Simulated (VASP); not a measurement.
# CoSn (P6/mmm) in VASP: single point with r2SCAN

Aim: the single point of CoSn with r2SCAN.

Everything below comes from runs of VASP 6.6.1. Logs are shortened: lines on timing, memory, paths and dates and some standing lists are left out, and cuts for length are marked.

## (1) The cell of the first run

The structure is hexagonal, space group P6/mmm (No. 191). Conventional cell: a = 5.300 Å, b = 5.300 Å, c = 4.228 Å, α = 90.00°, β = 90.00°, γ = 120.00°. Co (site symmetry mmm) has 6 Sn at 2.61 to 2.65 Å and 4 Co at 2.65 Å within 3.4 Å. Within 3.4 Å of Sn (site symmetry -6m2) lie 6 Co at 2.61 Å and 3 Sn at 3.06 Å. Sn (site symmetry 6/mmm) has 6 Co at 2.65 Å within 3.5 Å.

## (2) Single point, r2SCAN, collinear spin, ferromagnetic start

Contents of POSCAR:

```
CoSn
1.0
    5.2997694751      0.0000000000      0.0000000000
   -2.6498847376      4.5897349997      0.0000000000
    0.0000000000      0.0000000000      4.2276297345
Co Sn
3 3
Direct
    0.0000000000      0.5000000000      0.0000000000
    0.5000000000      0.5000000000      0.0000000000
    0.5000000000      0.0000000000      0.0000000000
    0.6666666667      0.3333333333      0.5000000000
    0.3333333333      0.6666666667      0.5000000000
    0.0000000000      0.0000000000      0.0000000000
```

Contents of INCAR.step1:

```
PREC = Accurate ; ENCUT = 520
ISMEAR = 0 ; SIGMA = 0.05
LREAL = F ; LASPH = T
NELM = 150 ; ISPIN = 2
MAGMOM = 1.5 1.5 1.5 0 0 0 ; LMAXMIX = 4
NBANDS = 48 ; GGA = PE
ALGO = Normal ; EDIFF = 1E-4
LWAVE = T ; LCHARG = F
```

Contents of INCAR.step2:

```
PREC = Accurate ; ENCUT = 520
EDIFF = 1E-7 ; ISMEAR = 0
SIGMA = 0.05 ; LREAL = F
LASPH = T ; NELM = 150
ALGO = Normal ; ISIF = 2
LWAVE = F ; LCHARG = F
ISPIN = 2 ; MAGMOM = 1.5 1.5 1.5 0 0 0
LORBIT = 11 ; LMAXMIX = 4
METAGGA = R2SCAN ; LMIXTAU = T
NBANDS = 48 ; ISTART = 1
```

Contents of KPOINTS:

```
regular mesh
0
Gamma
  6 6 8
```

Potentials or basis: VASP PAW PBE potentials, release 64 (Co, Sn_d).

Command:

```
$ cat potpaw_PBE.64/Co/POTCAR potpaw_PBE.64/Sn_d/POTCAR > POTCAR
$ cp INCAR.step1 INCAR
$ mpirun -np 1 vasp_std > vasp.out
$ cp INCAR.step2 INCAR
$ mpirun -np 1 vasp_std > vasp.out
```

OUTCAR:

```text
PREC = Accurate
   ENCUT = 520
   EDIFF = 1E-7
   ISMEAR = 0
   LREAL = F
   LASPH = T
   NELM = 150
   ISIF = 2
   ISPIN = 2
   LORBIT = 11
   METAGGA = R2SCAN
   ISTART = 1

 ion  position               nearest neighbor table
   1  0.000  0.500  0.000-   4 2.61   5 2.61   4 2.61   5 2.61   2 2.65   2 2.65   3 2.65   3 2.65
                             6 2.65   6 2.65
   2  0.500  0.500  0.000-   4 2.61   5 2.61   4 2.61   5 2.61   1 2.65   1 2.65   6 2.65   6 2.65
                             3 2.65   3 2.65
   3  0.500  0.000  0.000-   4 2.61   5 2.61   4 2.61   5 2.61   6 2.65   6 2.65   1 2.65   1 2.65
                             2 2.65   2 2.65
   4  0.667  0.333  0.500-   1 2.61   1 2.61   3 2.61   3 2.61   2 2.61   2 2.61   5 3.06   5 3.06
                             5 3.06   6 3.72   6 3.72   6 3.72   6 3.72   6 3.72   6 3.72
   5  0.333  0.667  0.500-   1 2.61   1 2.61   3 2.61   3 2.61   2 2.61   2 2.61   4 3.06   4 3.06
                             4 3.06   6 3.72   6 3.72   6 3.72   6 3.72   6 3.72   6 3.72
   6  0.000  0.000  0.000-   3 2.65   3 2.65   2 2.65   2 2.65   1 2.65   1 2.65   5 3.72   4 3.72
                             5 3.72   4 3.72   4 3.72   5 3.72   5 3.72   4 3.72   5 3.72   5 3.72

  LATTYP: Found a hexagonal cell.
 ALAT       =     5.2997694751
 C/A-ratio  =     0.7977006838

  Lattice vectors:

 A1 = (   5.2997694751,   0.0000000000,   0.0000000000)
 A2 = (  -2.6498847376,   4.5897349997,   0.0000000000)
 A3 = (   0.0000000000,   0.0000000000,   4.2276297345)

Analysis of symmetry for initial positions (statically):
=====================================================================
 Subroutine PRICEL returns:
 Original cell was already a primitive cell.

 Routine SETGRP: Setting up the symmetry group for a
 hexagonal supercell.

 Subroutine GETGRP returns: Found 24 space group operations
 (whereof 24 operations were pure point group operations)
 out of a pool of 24 trial point group operations.

The static configuration has the point symmetry D_6h.

Analysis of symmetry for dynamics (positions and initial velocities):
=====================================================================
 Subroutine PRICEL returns:
 Original cell was already a primitive cell.

 Routine SETGRP: Setting up the symmetry group for a
 hexagonal supercell.

 Subroutine GETGRP returns: Found 24 space group operations
 (whereof 24 operations were pure point group operations)
 out of a pool of 24 trial point group operations.

The dynamic configuration has the point symmetry D_6h.

Analysis of structural, dynamic, and magnetic symmetry:
=====================================================================
 Subroutine PRICEL returns:
[... 161 lines left out ...]
  ---------------------------------------------------
  ext. energy  EPLUGINS =         0.00000000
  ---------------------------------------------------
  free energy    TOTEN  =      -113.62986312 eV

  energy without entropy =     -113.62671248  energy(sigma->0) =     -113.62828780

 E-fermi :   9.6043     XC(G=0): -12.7147

 val. band max:        9.5956341657   @ k =   0.3333   0.3333   0.2500
 cond. band min:       9.6089642558   @ k =   0.3333   0.0000   0.1250
 fundamental gap:      0.0133300902
 Fermi energy:         9.6042562434

 spin component 1

 k-point     1 :       0.0000    0.0000    0.0000
  band No.  band energies     occupation
      1     -12.5897      1.00000
      2     -12.4651      1.00000
      3     -12.4651      1.00000
      4     -12.3842      1.00000
      5     -12.3842      1.00000
      6     -12.2900      1.00000
[... 1165 lines left out ...]
     45      18.2522      0.00000
     46      18.2729      0.00000

 [... further k-points ...]

 spin component 2

 k-point     1 :       0.0000    0.0000    0.0000
  band No.  band energies     occupation
      1     -12.5897      1.00000
      2     -12.4651      1.00000
      3     -12.4651      1.00000
      4     -12.3842      1.00000
      5     -12.3842      1.00000
      6     -12.2900      1.00000
[... 1165 lines left out ...]
     45      18.2522      0.00000
     46      18.2729      0.00000

 [... further k-points ...]

 [bands above 46 left out]

------------------------ aborting loop because EDIFF is reached ----------------------------------------

  FORCE on cell =-STRESS in cart. coord.  units (eV):
  Direction    XX          YY          ZZ          XY          YZ          ZX
  --------------------------------------------------------------------------------------
  -------------------------------------------------------------------------------------
  Total       -2.5595021     -2.5595021     -2.5834849      0.0000000      0.0000000     -0.0000000
  in kB      -39.8771889    -39.8771889    -40.2508433      0.0000000      0.0000000     -0.0000000
  external PRESSURE =     -40.0017403 kB  Pullay stress =       0.0000000 kB

 VOLUME and BASIS-vectors are now :
 -----------------------------------------------------------------------------
  energy-cutoff  :      520.00
  volume of cell :      102.84
      direct lattice vectors                 reciprocal lattice vectors
     5.299769475  0.000000000  0.000000000     0.188687452  0.108938751  0.000000000
    -2.649884738  4.589735000  0.000000000     0.000000000  0.217877503  0.000000000
     0.000000000  0.000000000  4.227629734     0.000000000  0.000000000  0.236539163

 POSITION                                       TOTAL-FORCE (eV/Angst)
 -----------------------------------------------------------------------------------
     -1.32494      2.29487      0.00000        -0.000000     -0.000000      0.000000
      1.32494      2.29487      0.00000        -0.000000     -0.000000      0.000000
      2.64988      0.00000      0.00000        -0.000000     -0.000000      0.000000
      2.64988      1.52991      2.11381         0.000000      0.000000     -0.000000
     -0.00000      3.05982      2.11381        -0.000000     -0.000000      0.000000
      0.00000      0.00000      0.00000        -0.000000     -0.000000      0.000000
 -----------------------------------------------------------------------------------
    total drift:                               -0.000000      0.000000     -0.000000

  FREE ENERGIE OF THE ION-ELECTRON SYSTEM (eV)
  ---------------------------------------------------
  free  energy   TOTEN  =      -113.6298631178 eV

  energy  without entropy=     -113.6267124788  energy(sigma->0) =     -113.62828780

 total charge

# of ion       s       p       d       tot
------------------------------------------
    1        0.411   0.479   7.463   8.353
    2        0.411   0.479   7.463   8.353
    3        0.411   0.479   7.463   8.353
    4        1.097   1.297  10.064  12.457
    5        1.097   1.297  10.064  12.457
    6        1.134   1.137  10.034  12.306
--------------------------------------------------
tot          4.560   5.168  52.552  62.280

 magnetization (x)

# of ion       s       p       d       tot
------------------------------------------
    1       -0.000  -0.000  -0.000  -0.000
    2       -0.000  -0.000  -0.000  -0.000
    3       -0.000  -0.000  -0.000  -0.000
    4        0.000   0.000  -0.000   0.000
    5        0.000   0.000  -0.000   0.000
    6        0.000   0.000   0.000   0.000
--------------------------------------------------
tot         -0.000   0.000  -0.000  -0.000
```

OUTCAR.step1:

```text
PREC = Accurate
   ENCUT = 520
   ISMEAR = 0
   LREAL = F
[... 2621 lines left out ...]
      2.64988      0.00000      0.00000         0.000000      0.000000      0.000000
      2.64988      1.52991      2.11381        -0.000000      0.000000     -0.000000
     -0.00000      3.05982      2.11381         0.000000     -0.000000      0.000000
      0.00000      0.00000      0.00000         0.000000      0.000000      0.000000
 -----------------------------------------------------------------------------------
    total drift:                               -0.000000      0.000000     -0.000000

  FREE ENERGIE OF THE ION-ELECTRON SYSTEM (eV)
  ---------------------------------------------------
  free  energy   TOTEN  =       -33.2549631908 eV

  energy  without entropy=      -33.2516366542  energy(sigma->0) =      -33.25329992
```

Run time: 26 min. Hardware: 1 thread of Oxide Virtual Turin-like, shared host; peak memory 0.4 GiB.

What came out:

| Item | Value |
| --- | --- |
| Free energy | -113.6299 eV |
| Pressure | -4.0 GPa |
| Net moment | 0.00 μB per cell |
| Valence electrons inside the program's atomic spheres | Co 8.35; Sn 12.46, 12.31 (each value once) |

Caveat: the cell stands under tension; the moments typed at the start vanished in this run; the PAW data sets were made with another functional, which shifts forces and pressure a little; spin-orbit coupling is left out, which moves the levels of the heavy elements.
